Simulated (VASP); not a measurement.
AlN, 4 atoms in the cell. The cell holds a slab with vacuum, 4 atoms: a = 3.121 Å, b = 3.121 Å, c = 17.500 Å, α = 90.00°, β = 90.00°, γ = 120.00°.  This cell differs from its parent crystal: layers slid over each other.

| Item | Value |
| --- | --- |
| Program | VASP 6.6.1 |
| Task | single point |
| Functional | PBE |
| Dispersion | D3(BJ) |
| Potentials or basis | VASP PAW PBE potentials, release 64 (Al, N) |
| Cutoff | 520 eV |
| k mesh | 9 × 9 × 1 |
| Occupations | gaussian, width 0.05 eV |
| Spin | no spin polarisation |
| Dipole correction | yes |
| Further INCAR settings | ALGO = Normal; EDIFF = 1e-06; NBANDS = 16; NELMDL = -8 |

Potentials or basis: VASP PAW PBE potentials, release 64 (Al, N).

Command:

```console
$ cat potpaw_PBE.64/Al/POTCAR potpaw_PBE.64/N/POTCAR > POTCAR
$ mpirun -np 1 vasp_std > vasp.out
```

Hardware: 1 thread of Intel Xeon 8481C, with other jobs on the host.

Task: Estimate the wall time of this run.

Result: It took 56 s on 1 thread of Intel Xeon 8481C, on a shared host, peak memory 0.29 GiB. Counts: scf iterations 23, k points 25.
